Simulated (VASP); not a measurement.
# KBr (I4/mmm) in VASP: a series of runs

Runs on KBr. Level: r2SCAN. Tasks: single point.

Program: VASP 6.6.1. These are calculated values, not measurements. Logs are shortened: lines on timing, memory, paths and dates and some standing lists are left out, and cuts for length are marked.

**1. The cell of the first run**

It takes space group I4/mmm (No. 139, tetragonal). Conventional cell: a = 4.191 Å, b = 4.191 Å, c = 6.585 Å, α = 90.00°, β = 90.00°, γ = 90.00°. Within 3.9 Å of K (site symmetry 4/mmm) lie 6 Br at 2.96 to 3.29 Å. Within 3.9 Å of Br (site symmetry 4/mmm) lie 6 K at 2.96 to 3.29 Å.

**2. Single point, r2SCAN (strain -0.1000 x Voigt [1, 1, 0, 0, 0, 0])**

File POSCAR:

```
KBr
1.0
    0.0000000000      2.9632500000      3.2925000000
    2.9632500000      0.0000000000      3.2925000000
    2.9632500000      2.9632500000      0.0000000000
K Br
1 1
Direct
    0.0000000000      0.0000000000      0.0000000000
    0.5000000000      0.5000000000      0.5000000000
```

File INCAR.step1:

```
SYSTEM = KBr
ALGO = Normal
EDIFF = 1E-4
ENCUT = 520
GGA = PE
ISMEAR = 0
LASPH = .TRUE.
LCHARG = .FALSE.
LREAL = .FALSE.
LWAVE = .TRUE.
NBANDS = 15
NELM = 80
PREC = Accurate
SIGMA = 0.05
```

File INCAR.step2:

```
SYSTEM = KBr
ALGO = Normal
EDIFF = 1E-6
ENCUT = 520
ISIF = 2
ISMEAR = 0
ISTART = 1
LASPH = .TRUE.
LCHARG = .FALSE.
LMIXTAU = .TRUE.
LREAL = .FALSE.
LWAVE = .FALSE.
METAGGA = R2SCAN
NBANDS = 15
NELM = 80
PREC = Accurate
SIGMA = 0.05
```

File KPOINTS:

```
k-points
0
G
  6 6 6
  0 0 0
```

Potentials or basis: VASP PAW PBE potentials, release 64 (K_sv, Br).

Command:

```bash
> cat potpaw_PBE.64/K_sv/POTCAR potpaw_PBE.64/Br/POTCAR > POTCAR
> cp INCAR.step1 INCAR
> mpirun -np 1 vasp_std > vasp.out
> cp INCAR.step2 INCAR
> mpirun -np 1 vasp_std > vasp.out
```

OUTCAR:

```text
SYSTEM = KBr
   EDIFF = 1E-6
   ENCUT = 520
   ISIF = 2
   ISMEAR = 0
   ISTART = 1
   LASPH = .TRUE.
   LREAL = .FALSE.
   METAGGA = R2SCAN
   NELM = 80
   PREC = Accurate

 ion  position               nearest neighbor table
   1  0.000  0.000  0.000-   2 2.96   2 2.96   2 2.96   2 2.96   2 3.29   2 3.29
   2  0.500  0.500  0.500-   1 2.96   1 2.96   1 2.96   1 2.96   1 3.29   1 3.29

  LATTYP: Found a body centered tetragonal cell.
 ALAT       =     4.1906683387
 C/A-ratio  =     1.5713484026

  Lattice vectors:

 A1 = (  -2.9632500000,   0.0000000000,   3.2925000000)
 A2 = (   2.9632500000,   0.0000000000,   3.2925000000)
 A3 = (   0.0000000000,   2.9632500000,  -3.2925000000)

Analysis of symmetry for initial positions (statically):
=====================================================================
 Subroutine PRICEL returns:
 Original cell was already a primitive cell.

 Routine SETGRP: Setting up the symmetry group for a
 body centered tetragonal supercell.

 Subroutine GETGRP returns: Found 16 space group operations
 (whereof 16 operations were pure point group operations)
 out of a pool of 16 trial point group operations.

The static configuration has the point symmetry D_4h.

Analysis of symmetry for dynamics (positions and initial velocities):
=====================================================================
 Subroutine PRICEL returns:
 Original cell was already a primitive cell.

 Routine SETGRP: Setting up the symmetry group for a
 body centered tetragonal supercell.

 Subroutine GETGRP returns: Found 16 space group operations
 (whereof 16 operations were pure point group operations)
 out of a pool of 16 trial point group operations.

The dynamic configuration has the point symmetry D_4h.

 Subroutine INISYM returns: Found 16 space group operations
 (whereof 16 operations are pure point group operations),
 and found     1 'primitive' translations

----------------------------------------------------------------------------------------

                                     Primitive cell

  volume of cell :      57.8219

  direct lattice vectors                    reciprocal lattice vectors
     0.000000000  2.963250000  3.292500000    -0.168733654  0.168733654  0.151860289
     2.963250000  0.000000000  3.292500000     0.168733654 -0.168733654  0.151860289
     2.963250000  2.963250000  0.000000000     0.168733654  0.168733654 -0.151860289

  length of vectors
     4.429605717  4.429605717  4.190668339     0.282849146  0.282849146  0.282849146

  position of ions in fractional coordinates (direct lattice)
     0.000000000  0.000000000  0.000000000
     0.500000000  0.500000000  0.500000000

  ion indices of the primitive-cell ions
   primitive index   ion index
                 1           1
                 2           2

----------------------------------------------------------------------------------------

 KPOINTS: k-points

Automatic generation of k-mesh.
 Grid dimensions read from file:
 generate k-points for:    6    6    6

 Generating k-lattice:

  Cartesian coordinates                     Fractional coordinates (reciprocal lattice)
    -0.028122276  0.028122276  0.025310048     0.166666667  0.000000000  0.000000000
     0.028122276 -0.028122276  0.025310048     0.000000000  0.166666667  0.000000000
     0.028122276  0.028122276 -0.025310048     0.000000000  0.000000000  0.166666667

  Length of vectors
     0.047141524  0.047141524  0.047141524

  Shift w.r.t. Gamma in fractional coordinates (k-lattice)
     0.000000000  0.000000000  0.000000000

 Subroutine IBZKPT returns following result:
 ===========================================

 Found     30 irreducible k-points:

 Following reciprocal coordinates:
            Coordinates               Weight
  0.000000  0.000000  0.000000      1.000000
  0.166667 -0.000000  0.000000      8.000000
  0.333333  0.000000  0.000000      8.000000
  0.500000  0.000000  0.000000      4.000000
  0.166667  0.166667  0.000000      2.000000
  0.333333  0.166667  0.000000      8.000000
[... 16 lines left out ...]
  0.333333  0.000000  0.333333      4.000000
  0.500000  0.000000  0.333333     16.000000
 [... further k-points ...]
   k-points           NKPTS =     30   k-points in BZ     NKDIM =     30   number of bands    NBANDS=     15
   number of dos      NEDOS =    301   number of ions     NIONS =      2
   total plane-waves  NPLWV =  41472
   dimension x,y,z NGX =    36 NGY =   36 NGZ =   32
   dimension x,y,z NGXF=    72 NGYF=   72 NGZF=   64
   ions per type =               1   1
   NGX,Y,Z   is equivalent  to a cutoff of  13.51, 13.51, 12.69 a.u.
   NGXF,Y,Z  is equivalent  to a cutoff of  27.02, 27.02, 25.39 a.u.
 SYSTEM =  KBr
   PREC   = accura    normal or accurate (medium, high low for compatibility)
   ISTART =      1    job   : 0-new  1-cont  2-samecut
   ICHARG =      0    charge: 1-file 2-atom 10-const
   ISPIN  =      1    spin polarized calculation?
   LNONCOLLINEAR =      F non collinear calculations
   LSORBIT =      F    spin-orbit coupling
   LASPH  =      T    aspherical Exc in radial PAW
   ENCUT  =  520.0 eV  38.22 Ry    6.18 a.u.   8.24  8.24  7.79*2*pi/ulx,y,z
   NELM   =     80;   NELMIN=  2; NELMDL=  0     # of ELM steps
   EDIFF  = 0.1E-05   stopping-criterion for ELM
   LREAL  =      F    real-space projection
   EDIFFG = 0.1E-04   stopping-criterion for IOM
   NSW    =      0    number of steps for IOM
   IBRION =     -1    ionic relax: 0-MD 1-quasi-New 2-CG
   NFREE  =      0    steps in history (QN), initial steepest desc. (CG)
   ISIF   =      2    stress and relaxation
   ISYM   =      2    0-nonsym 1-usesym 2-fastsym
   POTIM  = 0.5000    time-step for ionic-motion
   TEBEG  =    0.0;   TEEND  =   0.0 temperature during run
   PSTRESS=    0.0 pullay stress
   NELECT =      16.0000    total number of electrons
   NUPDOWN=      -1.0000    fix difference up-down
   EMIN   =  10.00;   EMAX   =-10.00  energy-range for DOS
   EFERMI =   0.00;   METHOD = LEGACY
   ISMEAR =     0;   SIGMA  =   0.05  broadening in eV -4-tet -1-fermi 0-gaus
   EFERMI_NEDOS =   21; number of points for ismear=-14 and -15
   IALGO  =     38    algorithm
   IMIX   =      4    mixing-type and parameters
     AMIX     =   0.40;   BMIX     =  1.00
     AMIX_MAG =   1.60;   BMIX_MAG =  1.00
  volume/ion in A,a.u.               =      28.91       195.10
  Fermi-wavevector in a.u.,A,eV,Ry     =   1.066803  2.015964 15.484350  1.138068
  Thomas-Fermi vector in A             =   2.202399
   LORBIT       =      0    0 simple, 1 ext, 2 COOP (PROOUT), +10 PAW based schemes
   METAGGA = R2SCAN    functional components
   LHFCALC =     F    Hartree Fock is set to
   AEXX    =    0.0000 exact exchange contribution
   IVDW    =     0    specifies the selected vdW correction
   LEPSILON=     F    determine dielectric tensor
   LRPA    =     F    only Hartree local field effects (RPA)
 non-spin polarized calculation
 Gauss-broadening in eV      SIGMA  =   0.05
  energy-cutoff  :      520.00
  volume of cell :       57.82
 maximum number of plane-waves:      1572
 NGX is ok and might be reduce to    36

 number of electron      16.0000000 magnetization

 Free energy of the ion-electron system (eV)
  ---------------------------------------------------
  ext. energy  EPLUGINS =         0.00000000
  ---------------------------------------------------
  free energy    TOTEN  =       -22.90802292 eV

  energy without entropy =      -22.90802292  energy(sigma->0) =      -22.90802292

 E-fermi :  -0.7906     XC(G=0):  -8.7096

 val. band max:       -1.0425929266   @ k =   0.0000   0.0000   0.0000
 cond. band min:       4.5635326927   @ k =   0.0000   0.0000   0.0000
 fundamental gap:      5.6061256192
 Fermi energy:        -0.7905643054

 k-point     1 :       0.0000    0.0000    0.0000
  band No.  band energies     occupation
      1     -29.6043      2.00000
      2     -14.2019      2.00000
      3     -12.3517      2.00000
      4     -12.3517      2.00000
      5     -12.3213      2.00000
      6      -1.2393      2.00000
      7      -1.0426      2.00000
      8      -1.0426      2.00000
      9       4.5635      0.00000
     10       6.5494      0.00000
     11       7.3288      0.00000
     12       7.3288      0.00000
     13       8.0688      0.00000
     14       8.4398      0.00000
     15      11.5646      0.00000

 k-point     2 :       0.1667   -0.0000    0.0000
  band No.  band energies     occupation
      1     -29.5996      2.00000
      2     -14.3004      2.00000
      3     -12.3460      2.00000
      4     -12.3329      2.00000
      5     -12.2062      2.00000
      6      -1.6312      2.00000
      7      -1.3246      2.00000
      8      -1.2134      2.00000
      9       5.3087      0.00000
     10       6.8436      0.00000
     11       7.3691      0.00000
     12       7.7162      0.00000
     13       8.6166      0.00000
     14       9.0164      0.00000
     15      12.7614      0.00000

 k-point     3 :       0.3333    0.0000    0.0000
  band No.  band energies     occupation
      1     -29.5900      2.00000
      2     -14.4674      2.00000
      3     -12.3492      2.00000
      4     -12.3343      2.00000
      5     -11.9466      2.00000
      6      -2.4520      2.00000
      7      -1.6094      2.00000
      8      -1.5257      2.00000
      9       6.1787      0.00000
     10       7.7365      0.00000
     11       8.4331      0.00000
     12       8.7829      0.00000
     13       9.9223      0.00000
     14      10.4437      0.00000
     15      12.0241      0.00000
[... 343 lines left out ...]
 k-point    23 :       0.3333    0.0000    0.3333
  band No.  band energies     occupation
      1     -29.5833      2.00000
      2     -14.2596      2.00000
      3     -12.4546      2.00000
      4     -12.3672      2.00000
      5     -12.2199      2.00000
      6      -2.2502      2.00000
      7      -1.5232      2.00000
      8      -1.4289      2.00000
      9       5.2523      0.00000
     10       6.8256      0.00000
     11       9.1883      0.00000
     12      10.1336      0.00000
     13      10.4122      0.00000
     14      10.6811      0.00000
     15      11.9357      0.00000

 k-point    24 :       0.5000    0.0000    0.3333
  band No.  band energies     occupation
      1     -29.5788      2.00000
      2     -14.1832      2.00000
      3     -12.4949      2.00000
      4     -12.3949      2.00000
      5     -12.2991      2.00000
      6      -2.1292      2.00000
      7      -1.7238      2.00000
      8      -1.5820      2.00000
      9       5.4168      0.00000
     10       7.8675      0.00000
     11       9.2955      0.00000
     12       9.8821      0.00000
     13      10.4095      0.00000
     14      10.8111      0.00000
     15      11.8170      0.00000

 [... further k-points ...]

------------------------ aborting loop because EDIFF is reached ----------------------------------------

  FORCE on cell =-STRESS in cart. coord.  units (eV):
  Direction    XX          YY          ZZ          XY          YZ          ZX
  --------------------------------------------------------------------------------------
  -------------------------------------------------------------------------------------
  Total        3.6573409      3.6573409      0.4608255      0.0000000      0.0000000      0.0000000
  in kB      101.3406450    101.3406450     12.7689350      0.0000000      0.0000000      0.0000000
  external PRESSURE =      71.8167416 kB  Pullay stress =       0.0000000 kB

 VOLUME and BASIS-vectors are now :
 -----------------------------------------------------------------------------
  energy-cutoff  :      520.00
  volume of cell :       57.82
      direct lattice vectors                 reciprocal lattice vectors
     0.000000000  2.963250000  3.292500000    -0.168733654  0.168733654  0.151860289
     2.963250000  0.000000000  3.292500000     0.168733654 -0.168733654  0.151860289
     2.963250000  2.963250000  0.000000000     0.168733654  0.168733654 -0.151860289

 POSITION                                       TOTAL-FORCE (eV/Angst)
 -----------------------------------------------------------------------------------
      0.00000      0.00000      0.00000         0.000000      0.000000      0.000000
      2.96325      2.96325      3.29250         0.000000      0.000000     -0.000000
 -----------------------------------------------------------------------------------
    total drift:                                0.000000      0.000000      0.000000

  FREE ENERGIE OF THE ION-ELECTRON SYSTEM (eV)
  ---------------------------------------------------
  free  energy   TOTEN  =       -22.9080229240 eV

  energy  without entropy=      -22.9080229240  energy(sigma->0) =      -22.90802292
```

It took 78 s on 1 thread of AMD EPYC 9R45 (Zen 5), shared host; peak memory 0.18 GiB.

Results:

```
Free energy            : -22.9080 eV
Pressure               : 7.2 GPa
Band gap on the k mesh : 5.61 eV
```

Levels at points of the mesh, in eV from the valence-band top:
```tsv
k point	band 4	band 5	band 6	band 7	band 8	band 9	band 10	band 11	band 12	band 13
(0.00, 0.00, 0.00)	-11.31	-11.28	-0.20	0.00	0.00	5.61	7.59	8.37	8.37	9.11
(0.50, 0.00, 0.00)	-11.29	-10.78	-1.76	-0.69	-0.63	7.47	9.50	10.99	11.05	11.07
(0.50, 0.50, 0.00)	-11.37	-11.37	-1.31	-0.27	-0.27	6.01	8.94	10.24	11.06	11.29
(0.50, 0.00, 0.50)	-11.45	-11.34	-1.00	-0.53	-0.46	5.88	8.76	10.61	11.41	11.42
```

Caveat: the cell differs from its parent crystal (strain -0.1000 x Voigt [1, 1, 0, 0, 0, 0]); the stress differs along the axes, from 1 to 10 GPa; the PAW data sets were made with another functional, which shifts forces and pressure a little.

**3. Single point, r2SCAN (strain -0.0750 x Voigt [1, 1, 0, 0, 0, 0])**

File POSCAR:

```
KBr
1.0
    0.0000000000      3.0455625000      3.2925000000
    3.0455625000      0.0000000000      3.2925000000
    3.0455625000      3.0455625000      0.0000000000
K Br
1 1
Direct
    0.0000000000      0.0000000000      0.0000000000
    0.5000000000      0.5000000000      0.5000000000
```

File INCAR.step1:

```
SYSTEM = KBr
PREC     = Accurate       ! precision mode
ENCUT    = 520            ! plane-wave cutoff, eV
ISMEAR   = 0              ! smearing method
SIGMA    = 0.05           ! smearing width, eV
LREAL    = .False.        ! projectors in reciprocal space
LASPH    = .True.         ! aspherical terms in the spheres
NELM     = 60             ! most SCF steps
NBANDS   = 15             ! bands
GGA      = PE             ! functional
ALGO     = Normal         ! electronic algorithm
EDIFF    = 1E-4           ! SCF threshold, eV
LWAVE    = .True.         ! write WAVECAR
LCHARG   = .False.        ! write CHGCAR
```

File INCAR.step2:

```
SYSTEM = KBr
PREC     = Accurate       ! precision mode
ENCUT    = 520            ! plane-wave cutoff, eV
EDIFF    = 1E-6           ! SCF threshold, eV
ISMEAR   = 0              ! smearing method
SIGMA    = 0.05           ! smearing width, eV
LREAL    = .False.        ! projectors in reciprocal space
LASPH    = .True.         ! aspherical terms in the spheres
NELM     = 60             ! most SCF steps
ALGO     = Normal         ! electronic algorithm
ISIF     = 2              ! what is computed and relaxed
LWAVE    = .False.        ! write WAVECAR
LCHARG   = .True.         ! write CHGCAR
METAGGA  = R2SCAN         ! meta-GGA
LMIXTAU  = .True.       
LELF     = .True.         ! ELF
LVHAR    = .True.       
NBANDS   = 15             ! bands
ISTART   = 1
```

File KPOINTS:

```
Automatic mesh
0
Gamma
  6 6 6
  0 0 0
```

Potentials or basis: VASP PAW PBE potentials, release 64 (K_sv, Br).

Command:

```bash
> cat potpaw_PBE.64/K_sv/POTCAR potpaw_PBE.64/Br/POTCAR > POTCAR
> cp INCAR.step1 INCAR
> mpirun -np 1 vasp_std > vasp.out
> cp INCAR.step2 INCAR
> mpirun -np 1 vasp_std > vasp.out
```

Wall time 86 s (1 thread of AMD EPYC 9R45 (Zen 5), shared host); peak memory 0.18 GiB.

It converged, with:

```
Free energy            : -23.0736 eV
Pressure               : 4.5 GPa
Band gap on the k mesh : 5.51 eV
```

Stress tensor (GPa, compression positive):
```
6.30 0.00 0.00
0.00 6.30 0.00
0.00 0.00 0.97
```

Levels at points of the mesh, in eV from the valence-band top:
| k point | band 4 | band 5 | band 6 | band 7 | band 8 | band 9 | band 10 | band 11 | band 12 | band 13 |
| --- | --- | --- | --- | --- | --- | --- | --- | --- | --- | --- |
| (0.00, 0.00, 0.00) | -11.34 | -11.33 | -0.11 | 0.00 | 0.00 | 5.51 | 7.80 | 8.36 | 8.36 | 9.12 |
| (0.50, 0.00, 0.00) | -11.33 | -10.92 | -1.58 | -0.56 | -0.52 | 7.42 | 9.38 | 10.90 | 10.94 | 10.99 |
| (0.50, 0.50, 0.00) | -11.39 | -11.39 | -1.16 | -0.28 | -0.28 | 6.14 | 8.68 | 10.26 | 10.83 | 11.11 |
| (0.50, 0.00, 0.50) | -11.44 | -11.39 | -0.96 | -0.44 | -0.42 | 6.04 | 8.61 | 10.50 | 11.15 | 11.20 |

Caveat: the cell differs from its parent crystal (strain -0.0750 x Voigt [1, 1, 0, 0, 0, 0]); the stress differs along the axes, from 1 to 6 GPa; the PAW data sets were made with another functional, which shifts forces and pressure a little.

**4. Single point, r2SCAN (strain +0.0500 x Voigt [1, 1, 0, 0, 0, 0])**

File POSCAR:

```
KBr
1.0
    0.0000000000      3.4571250000      3.2925000000
    3.4571250000      0.0000000000      3.2925000000
    3.4571250000      3.4571250000      0.0000000000
K Br
1 1
Direct
    0.0000000000      0.0000000000      0.0000000000
    0.5000000000      0.5000000000      0.5000000000
```

File INCAR.step1:

```
  PREC = Accurate
  ENCUT = 520
  ISMEAR = 0
  SIGMA = 0.05
  LREAL = F
  LASPH = T
  NELM = 60
  NBANDS = 15
  GGA = PE
  ALGO = Normal
  EDIFF = 1E-4
  LWAVE = T
  LCHARG = F
```

File INCAR.step2:

```
  PREC = Accurate
  ENCUT = 520
  EDIFF = 1E-7
  ISMEAR = 0
  SIGMA = 0.05
  LREAL = F
  LASPH = T
  NELM = 60
  ALGO = Normal
  ISIF = 2
  LWAVE = F
  LCHARG = F
  METAGGA = R2SCAN
  LMIXTAU = T
  NBANDS = 15
  ISTART = 1
```

File KPOINTS:

```
Automatic mesh
0
Gamma
  6 6 6
```

Command:

```bash
> cat potpaw_PBE.64/K_sv/POTCAR potpaw_PBE.64/Br/POTCAR > POTCAR
> cp INCAR.step1 INCAR
> mpirun -np 1 vasp_std > vasp.out
> cp INCAR.step2 INCAR
> mpirun -np 1 vasp_std > vasp.out
```

Run time: 1.8 min. Hardware: 1 thread of AMD EPYC 9R45 (Zen 5), shared host; peak memory 0.2 GiB.

Results (log left out):

```
Free energy            : -23.2158 eV
Pressure               : -1.0 GPa
Band gap on the k mesh : 4.83 eV
```

Stress tensor (GPa, compression positive):
```
-1.42  0.00  0.00
 0.00 -1.42  0.00
 0.00  0.00 -0.26
```

Levels at points of the mesh, in eV from the valence-band top:
```
           k point  band 6  band 7  band 8  band 9  band 10  band 11
(0.00, 0.00, 0.00)   -0.01   -0.01    0.00    4.83     8.12     8.12
(0.50, 0.00, 0.00)   -1.01   -0.27   -0.27    6.92     8.50    10.27
(0.50, 0.50, 0.00)   -0.70   -0.30   -0.30    6.39     7.74     9.79
(0.50, 0.00, 0.50)   -0.75   -0.26   -0.23    6.47     7.67     9.52
```

Caveat: the cell differs from its parent crystal (strain +0.0500 x Voigt [1, 1, 0, 0, 0, 0]); the PAW data sets were made with another functional, which shifts forces and pressure a little.

(Part 1 of 2 ends here.)
